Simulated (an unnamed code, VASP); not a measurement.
# Two plane-wave programs on BiTe

Contents of POSCAR:

```
BiTe
1.0
    0.0000000000      3.5969558017      3.5969558017
    3.5969558017      0.0000000000      3.5969558017
    3.5969558017      3.5969558017      0.0000000000
Bi Te
1 1
Direct
    0.0000000000      0.0000000000      0.0000000000
    0.2500000000      0.2500000000      0.2500000000
```

INCAR.step1

```
SYSTEM = BiTe
PREC = Accurate ; ENCUT = 520
ISMEAR = 0 ; SIGMA = 0.05
LREAL = .False. ; LASPH = .True.
NELM = 80 ; NBANDS = 18
GGA = PE ; ALGO = Normal
EDIFF = 1E-4 ; LWAVE = .True.
LCHARG = .False.
```

Contents of INCAR.step2:

```
SYSTEM = BiTe
PREC = Accurate ; ENCUT = 520
EDIFF = 1E-7 ; ISMEAR = 0
SIGMA = 0.05 ; LREAL = .False.
LASPH = .True. ; NELM = 80
ALGO = Normal ; ISIF = 2
LWAVE = .False. ; LCHARG = .False.
METAGGA = R2SCAN ; LMIXTAU = .True.
NBANDS = 18 ; ISTART = 1
```

The input KPOINTS:

```
regular mesh
0
Gamma
  8 8 8
  0 0 0
```

Input for the unnamed code:

```yaml
crystal:
  lattice:
    - [0.0, 3.5969558017, 3.5969558017]
    - [3.5969558017, 0.0, 3.5969558017]
    - [3.5969558017, 3.5969558017, 0.0]
  atoms:
    - { symbol: Bi, position: [0.0, 0.0, 0.0] }
    - { symbol: Te, position: [0.25, 0.25, 0.25] }
basis:
  ecutwfc: 500
  ecutrho_ratio: 4
kpoints:
  mp_grid: { grid: [8, 8, 8] }
hamiltonian:
  xc: r2scan
scf:
  occupations: { method: gaussian, width: 0.05 }
output:
  forces: true
  stress: true
  eigenvalues: true
```

Alike in both runs: task single point; functional r2SCAN; k mesh 8 × 8 × 8; occupations gaussian, width 0.05 eV; no spin polarisation.

```csv
,VASP,unnamed code
version,VASP 6.6.1,unnamed code
potentials or method,"VASP PAW PBE potentials, release 64 (Bi_d, Te)","scalar-relativistic, plane waves, PAW"
plane-wave cutoff (eV),520,500
valence electrons in the cell,21,31
```

```tsv
	VASP	unnamed code	unnamed code less VASP
gap on the k mesh at the Fermi level (eV)	none	none	-
pressure (GPa)	0.0	0.0	+0.02
```

VASP's potentials were made for PBE, not for r2SCAN. A gap of «none» marks a metal or a gap that the smearing closes. VASP's potentials hold 21 valence electrons a cell and the unnamed code's 31, so a difference there can come from the potentials and not from the codes.

Neither program's run includes spin-orbit coupling.

Run times:

- unnamed code: 6.3 s of wall time on 2 threads of an Arm Neoverse V1, started by `dft run input.yaml --threads 2 --pin off --max-ram 2662MiB --backend cpu --events-out ev --progress --plain --runs-dir out`.

Each run was timed once on a host shared with other jobs, which can slow it. A run may also have computed things that aren't shown. The unnamed code was a development build. These times show the scale of the cost.
